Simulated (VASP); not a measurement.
Write the native input for VASP 6.6.1 that does the following.

- Task: relaxation of cell and atoms
- Functional: PBE
- Potentials or basis: VASP PAW PBE potentials, release 64 (Si, F)
- Cutoff: 600 eV
- k mesh: 6 × 6 × 8
- Occupations: gaussian, width 0.02 eV
- Spin: no spin polarisation
- Dipole correction: no
- Further INCAR settings: ALGO = Normal; EDIFF = 1e-07; IBRION = 2; EDIFFG = -0.01; NSW = 100; ISIF = 3

The structure of SiF2 lies in POSCAR:

```
SiF2
1.0
    4.9799879117      0.0000000000      0.0000000000
    0.0000000000      5.1417396233      0.0000000000
    0.0000000000      0.0000000000      3.5090129323
Si F
2 4
Direct
    0.0000000000      0.0000000000      0.0000000000
    0.5000000000      0.5000000000      0.5000000000
    0.2871047228      0.2874226400      0.0000000000
    0.7128952772      0.7125773600      0.0000000000
    0.7871047228      0.2125773600      0.5000000000
    0.2128952772      0.7874226400      0.5000000000
```

These files were run (other wordings do the same):

INCAR

```
SYSTEM = SiF2
PREC = Accurate
ENCUT = 600
EDIFF = 1E-7
ISMEAR = 0
SIGMA = 0.02
LREAL = .False.
LASPH = .True.
NELM = 100
ALGO = Normal
ISIF = 3
LWAVE = .False.
LCHARG = .False.
GGA = PE
IBRION = 2
NSW = 100
EDIFFG = -0.01
```

KPOINTS

```
Automatic mesh
0
Gamma
  6 6 8
  0 0 0
```

Potentials or basis: VASP PAW PBE potentials, release 64 (Si, F).

Run with:

```console
$ cat potpaw_PBE.64/Si/POTCAR potpaw_PBE.64/F/POTCAR > POTCAR
$ mpirun -np 1 vasp_std > vasp.out
```

Results of the run:

| Property | Result |
| --- | --- |
| Relaxed volume | 14.92 Å³/atom |
| Relaxed cell | a = 5.079 Å, b = 5.079 Å, c = 3.471 Å, α = 90.00°, β = 90.00°, γ = 90.00° |
| Space group after relaxing (to 0.1 Å) | P4_2/mnm (No. 136) |
| Energy gained by relaxing | 0.6 meV/atom |
| Ionic steps | 8 |
| Pressure after relaxing | 0.0 GPa |
| Band gap on the k mesh | 1.82 eV (least direct gap 1.84 eV) |

It took 20 min on 1 thread of AMD EPYC 7R13 (shared host), peak memory 0.31 GiB.
